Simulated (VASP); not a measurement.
# YTl4 (P4/mmm) in VASP: single point with PBE

Aim: the single point of YTl4 with PBE.

Everything below comes from runs of VASP 6.6.1. Logs are shortened: lines on timing, memory, paths and dates and some standing lists are left out, and cuts for length are marked.

### Step 1. The cell of the first run

The structure is tetragonal, space group P4/mmm (No. 123). The conventional cell has a = 7.338 Å, b = 7.338 Å, c = 3.197 Å, α = 90.00°, β = 90.00°, γ = 90.00°. Y (site symmetry 4/mmm) has 2 Y at 3.20 Å and 8 Tl at 3.96 Å within 4.2 Å. Within 4.0 Å of Tl (site symmetry m2m) lie 5 Tl at 2.99 to 3.20 Å and 2 Y at 3.96 Å.

The cell was generated, and may not be a known phase.

### Step 2. Single point, PBE

Contents of INCAR:

```
ALGO = Normal ; EDIFF = 1E-6
ENCUT = 500 ; GGA = PE
GGA_COMPAT = False ; ISIF = 2
ISMEAR = 0 ; LASPH = True
LCHARG = False ; LREAL = False
LWAVE = False ; NBANDS = 40
NELM = 120 ; PREC = Accurate
SIGMA = 0.2
```

Contents of KPOINTS:

```
k-points
0
Gamma
  3 3 4
```

Contents of POSCAR:

```
YTl4
1.0
    7.3379792013      0.0000000000      0.0000000000
    0.0000000000      7.3379792013      0.0000000000
    0.0000000000      0.0000000000      3.1968525641
Y Tl
1 4
Direct
    0.5000000000      0.5000000000      0.5000000000
    0.0000000000      0.7035942405      0.5000000000
    0.0000000000      0.2964057595      0.5000000000
    0.2964057595      0.0000000000      0.5000000000
    0.7035942405      0.0000000000      0.5000000000
```

Potentials or basis: VASP PAW PBE potentials, release 64 (Y_sv, Tl_d).

The run is started by

```
$ cat potpaw_PBE.64/Y_sv/POTCAR potpaw_PBE.64/Tl_d/POTCAR > POTCAR
$ mpirun -np 1 vasp_std > vasp.out
```

OUTCAR:

```text
EDIFF = 1E-6
   ENCUT = 500
   GGA = PE
   ISIF = 2
   ISMEAR = 0
   LASPH = True
   LREAL = False
   NELM = 120
   PREC = Accurate

 ion  position               nearest neighbor table
   1  0.500  0.500  0.500-   2 3.96   3 3.96   4 3.96   5 3.96   4 3.96   5 3.96   2 3.96   3 3.96

   2  0.000  0.704  0.500-   3 2.99   4 3.08   5 3.08   1 3.96   1 3.96
   3  0.000  0.296  0.500-   2 2.99   4 3.08   5 3.08   1 3.96   1 3.96
   4  0.296  0.000  0.500-   5 2.99   3 3.08   2 3.08   1 3.96   1 3.96
   5  0.704  0.000  0.500-   4 2.99   3 3.08   2 3.08   1 3.96   1 3.96

  LATTYP: Found a simple tetragonal cell.
 ALAT       =     7.3379792013
 C/A-ratio  =     0.4356584390

  Lattice vectors:

 A1 = (   7.3379792013,   0.0000000000,   0.0000000000)
 A2 = (   0.0000000000,   7.3379792013,   0.0000000000)
 A3 = (   0.0000000000,   0.0000000000,   3.1968525641)

Analysis of symmetry for initial positions (statically):
=====================================================================
 Subroutine PRICEL returns:
 Original cell was already a primitive cell.

 Routine SETGRP: Setting up the symmetry group for a
 simple tetragonal supercell.

 Subroutine GETGRP returns: Found 16 space group operations
 (whereof 16 operations were pure point group operations)
 out of a pool of 16 trial point group operations.

The static configuration has the point symmetry D_4h.

Analysis of symmetry for dynamics (positions and initial velocities):
=====================================================================
 Subroutine PRICEL returns:
 Original cell was already a primitive cell.

 Routine SETGRP: Setting up the symmetry group for a
 simple tetragonal supercell.

 Subroutine GETGRP returns: Found 16 space group operations
 (whereof 16 operations were pure point group operations)
 out of a pool of 16 trial point group operations.

The dynamic configuration has the point symmetry D_4h.

 Subroutine INISYM returns: Found 16 space group operations
 (whereof 16 operations are pure point group operations),
 and found     1 'primitive' translations

----------------------------------------------------------------------------------------

                                     Primitive cell

  volume of cell :     172.1375

  direct lattice vectors                    reciprocal lattice vectors
     7.337979201  0.000000000  0.000000000     0.136277301  0.000000000  0.000000000
     0.000000000  7.337979201  0.000000000     0.000000000  0.136277301  0.000000000
     0.000000000  0.000000000  3.196852564     0.000000000  0.000000000  0.312807669

  length of vectors
     7.337979201  7.337979201  3.196852564     0.136277301  0.136277301  0.312807669

  position of ions in fractional coordinates (direct lattice)
     0.500000000  0.500000000  0.500000000
     0.000000000  0.703594241  0.500000000
     0.000000000  0.296405759  0.500000000
     0.296405759  0.000000000  0.500000000
     0.703594241  0.000000000  0.500000000

  ion indices of the primitive-cell ions
   primitive index   ion index
                 1           1
                 2           2
                 3           3
                 4           4
                 5           5

----------------------------------------------------------------------------------------

 KPOINTS: k-points

Automatic generation of k-mesh.
 Grid dimensions read from file:
 generate k-points for:    3    3    4

 Generating k-lattice:

  Cartesian coordinates                     Fractional coordinates (reciprocal lattice)
     0.045425767  0.000000000  0.000000000     0.333333333  0.000000000  0.000000000
     0.000000000  0.045425767  0.000000000     0.000000000  0.333333333  0.000000000
     0.000000000  0.000000000  0.078201917     0.000000000  0.000000000  0.250000000

  Length of vectors
     0.045425767  0.045425767  0.078201917

  Shift w.r.t. Gamma in fractional coordinates (k-lattice)
     0.000000000  0.000000000  0.000000000

 Subroutine IBZKPT returns following result:
 ===========================================

 Found      9 irreducible k-points:

 Following reciprocal coordinates:
            Coordinates               Weight
  0.000000  0.000000  0.000000      1.000000
  0.333333  0.000000  0.000000      4.000000
  0.333333  0.333333  0.000000      4.000000
  0.000000  0.000000  0.250000      2.000000
  0.333333  0.000000  0.250000      8.000000
  0.333333  0.333333  0.250000      8.000000
  0.000000  0.000000  0.500000      1.000000
  0.333333  0.000000  0.500000      4.000000
  0.333333  0.333333  0.500000      4.000000
   k-points           NKPTS =      9   k-points in BZ     NKDIM =      9   number of bands    NBANDS=     40
   number of dos      NEDOS =    301   number of ions     NIONS =      5
   total plane-waves  NPLWV =  69984
   dimension x,y,z NGX =    54 NGY =   54 NGZ =   24
   dimension x,y,z NGXF=   108 NGYF=  108 NGZF=   48
   ions per type =               1   4
   NGX,Y,Z   is equivalent  to a cutoff of  12.23, 12.23, 12.48 a.u.
   NGXF,Y,Z  is equivalent  to a cutoff of  24.47, 24.47, 24.96 a.u.
 SYSTEM =  unknown system
   PREC   = accura    normal or accurate (medium, high low for compatibility)
   ISTART =      0    job   : 0-new  1-cont  2-samecut
   ICHARG =      2    charge: 1-file 2-atom 10-const
   ISPIN  =      1    spin polarized calculation?
   LNONCOLLINEAR =      F non collinear calculations
   LSORBIT =      F    spin-orbit coupling
   LASPH  =      T    aspherical Exc in radial PAW
   ENCUT  =  500.0 eV  36.75 Ry    6.06 a.u.  13.38 13.38  5.83*2*pi/ulx,y,z
   NELM   =    120;   NELMIN=  2; NELMDL= -5     # of ELM steps
   EDIFF  = 0.1E-05   stopping-criterion for ELM
   LREAL  =      F    real-space projection
   EDIFFG = 0.1E-04   stopping-criterion for IOM
   NSW    =      0    number of steps for IOM
   IBRION =     -1    ionic relax: 0-MD 1-quasi-New 2-CG
   NFREE  =      0    steps in history (QN), initial steepest desc. (CG)
   ISIF   =      2    stress and relaxation
   ISYM   =      2    0-nonsym 1-usesym 2-fastsym
   POTIM  = 0.5000    time-step for ionic-motion
   TEBEG  =    0.0;   TEEND  =   0.0 temperature during run
   PSTRESS=    0.0 pullay stress
   NELECT =      63.0000    total number of electrons
   NUPDOWN=      -1.0000    fix difference up-down
   EMIN   =  10.00;   EMAX   =-10.00  energy-range for DOS
   EFERMI =   0.00;   METHOD = LEGACY
   ISMEAR =     0;   SIGMA  =   0.20  broadening in eV -4-tet -1-fermi 0-gaus
   EFERMI_NEDOS =   21; number of points for ismear=-14 and -15
   IALGO  =     38    algorithm
   IMIX   =      4    mixing-type and parameters
     AMIX     =   0.40;   BMIX     =  1.00
     AMIX_MAG =   1.60;   BMIX_MAG =  1.00
  volume/ion in A,a.u.               =      34.43       232.33
  Fermi-wavevector in a.u.,A,eV,Ry     =   1.171017  2.212901 18.657405  1.371281
  Thomas-Fermi vector in A             =   2.307467
   LORBIT       =      0    0 simple, 1 ext, 2 COOP (PROOUT), +10 PAW based schemes
   GGA     = PE    functional components
   LHFCALC =     F    Hartree Fock is set to
   AEXX    =    0.0000 exact exchange contribution
   IVDW    =     0    specifies the selected vdW correction
   LEPSILON=     F    determine dielectric tensor
   LRPA    =     F    only Hartree local field effects (RPA)
 non-spin polarized calculation
 Gauss-broadening in eV      SIGMA  =   0.20
  energy-cutoff  :      500.00
  volume of cell :      172.14
 maximum number of plane-waves:      4392
 NGX is ok and might be reduce to    54

 number of electron      63.0000001 magnetization

 Free energy of the ion-electron system (eV)
  ---------------------------------------------------
  ext. energy  EPLUGINS =         0.00000000
  ---------------------------------------------------
  free energy    TOTEN  =       -13.98947011 eV

  energy without entropy =      -13.90245616  energy(sigma->0) =      -13.94596314

 E-fermi :   4.7172     XC(G=0):  -9.2251

 val. band max:        4.6823851328   @ k =   0.0000   0.0000   0.2500
 cond. band min:       4.7181251154   @ k =   0.3333   0.0000   0.5000
 fundamental gap:      0.0357399827
 Fermi energy:         4.7172312261

 k-point     1 :       0.0000    0.0000    0.0000
  band No.  band energies     occupation
      1     -39.2529      2.00000
      2     -19.2431      2.00000
      3     -19.2431      2.00000
      4     -18.6971      2.00000
      5      -7.6814      2.00000
      6      -7.4092      2.00000
[... 32 lines left out ...]
     39       8.9880      0.00000
     40       8.9880      0.00000

 k-point     2 :       0.3333    0.0000    0.0000
  band No.  band energies     occupation
      1     -39.2529      2.00000
      2     -19.2432      2.00000
      3     -19.2431      2.00000
      4     -18.6971      2.00000
      5      -7.6252      2.00000
      6      -7.5129      2.00000
[... 32 lines left out ...]
     39       8.2466      0.00000
     40       8.7572      0.00000

 k-point     3 :       0.3333    0.3333    0.0000
  band No.  band energies     occupation
      1     -39.2529      2.00000
      2     -19.2432      2.00000
      3     -19.2432      2.00000
      4     -18.6971      2.00000
      5      -7.5857      2.00000
      6      -7.5200      2.00000
[... 32 lines left out ...]
     39       8.2294      0.00000
     40       8.8045      0.00000

 k-point     4 :       0.0000    0.0000    0.2500
  band No.  band energies     occupation
      1     -39.2134      2.00000
      2     -19.1988      2.00000
      3     -19.1988      2.00000
      4     -19.0979      2.00000
      5      -7.5553      2.00000
      6      -7.2443      2.00000
[... 32 lines left out ...]
     39       7.7156      0.00000
     40       8.4415      0.00000

 k-point     5 :       0.3333    0.0000    0.2500
  band No.  band energies     occupation
      1     -39.2134      2.00000
      2     -19.1989      2.00000
      3     -19.1988      2.00000
      4     -19.0979      2.00000
      5      -7.4770      2.00000
      6      -7.3411      2.00000
[... 32 lines left out ...]
     39       7.6431      0.00000
     40       8.1997      0.00000

 k-point     6 :       0.3333    0.3333    0.2500
  band No.  band energies     occupation
      1     -39.2134      2.00000
      2     -19.1989      2.00000
      3     -19.1989      2.00000
      4     -19.0979      2.00000
      5      -7.4461      2.00000
      6      -7.3892      2.00000
[... 32 lines left out ...]
     39       7.4640      0.00000
     40       8.0025      0.00000

 k-point     7 :       0.0000    0.0000    0.5000
  band No.  band energies     occupation
      1     -39.1733      2.00000
      2     -19.4737      2.00000
      3     -19.1539      2.00000
      4     -19.1539      2.00000
      5      -7.4891      2.00000
      6      -7.4113      2.00000
[... 32 lines left out ...]
     39       7.2404      0.00000
     40       7.2405      0.00000

 k-point     8 :       0.3333    0.0000    0.5000
  band No.  band energies     occupation
      1     -39.1733      2.00000
      2     -19.4737      2.00000
      3     -19.1540      2.00000
      4     -19.1539      2.00000
      5      -7.4077      2.00000
      6      -7.3647      2.00000
[... 32 lines left out ...]
     39       6.9393      0.00000
     40       7.2006      0.00000

 k-point     9 :       0.3333    0.3333    0.5000
  band No.  band energies     occupation
      1     -39.1733      2.00000
      2     -19.4737      2.00000
      3     -19.1539      2.00000
      4     -19.1539      2.00000
      5      -7.4021      2.00000
      6      -7.3291      2.00000
[... 32 lines left out ...]
     39       6.7882      0.00000
     40       7.7102      0.00000

------------------------ aborting loop because EDIFF is reached ----------------------------------------

  FORCE on cell =-STRESS in cart. coord.  units (eV):
  Direction    XX          YY          ZZ          XY          YZ          ZX
  --------------------------------------------------------------------------------------
  -------------------------------------------------------------------------------------
  Total        0.2398576      0.2398576     -0.1317193      0.0000000      0.0000000     -0.0000000
  in kB        2.2324846      2.2324846     -1.2259826      0.0000000      0.0000000     -0.0000000
  external PRESSURE =       1.0796622 kB  Pullay stress =       0.0000000 kB

 VOLUME and BASIS-vectors are now :
 -----------------------------------------------------------------------------
  energy-cutoff  :      500.00
  volume of cell :      172.14
      direct lattice vectors                 reciprocal lattice vectors
     7.337979201  0.000000000  0.000000000     0.136277301  0.000000000  0.000000000
     0.000000000  7.337979201  0.000000000     0.000000000  0.136277301  0.000000000
     0.000000000  0.000000000  3.196852564     0.000000000  0.000000000  0.312807669

 POSITION                                       TOTAL-FORCE (eV/Angst)
 -----------------------------------------------------------------------------------
      3.66899      3.66899      1.59843        -0.000000      0.000000     -0.000000
      0.00000      5.16296      1.59843        -0.000000     -0.064395      0.000000
      0.00000      2.17502      1.59843        -0.000000      0.064395     -0.000000
      2.17502      0.00000      1.59843         0.064395      0.000000      0.000000
      5.16296      0.00000      1.59843        -0.064395      0.000000     -0.000000
 -----------------------------------------------------------------------------------
    total drift:                                0.000000     -0.000000     -0.000000

  FREE ENERGIE OF THE ION-ELECTRON SYSTEM (eV)
  ---------------------------------------------------
  free  energy   TOTEN  =       -13.9894701146 eV

  energy  without entropy=      -13.9024561615  energy(sigma->0) =      -13.94596314
```

Run time: 76 s. Hardware: 1 thread of Intel Xeon 8481C, shared host; peak memory 0.28 GiB.

Results:

* Free energy: -13.9895 eV
* Pressure: 0.1 GPa
* Largest force: 0.064 eV/Å
* Band gap on the k mesh: zero (an odd number of electrons rules out a gap without spin polarisation)

Forces on the atoms (eV/Å):
```
Y    0.000  0.000  0.000
Tl   0.000 -0.064  0.000
Tl   0.000  0.064  0.000
Tl   0.064  0.000  0.000
Tl  -0.064  0.000  0.000
```

Stress tensor (GPa, compression positive):
```
 0.22  0.00  0.00
 0.00  0.22  0.00
 0.00  0.00 -0.12
```

Caveat: the k points lie up to 0.49 Å⁻¹ apart, too coarse for converged energies and pressures of a metal; spin-orbit coupling is left out, which moves the levels of the heavy elements.

The gap in the log of VASP goes by the Fermi energy; the results here count the filled bands.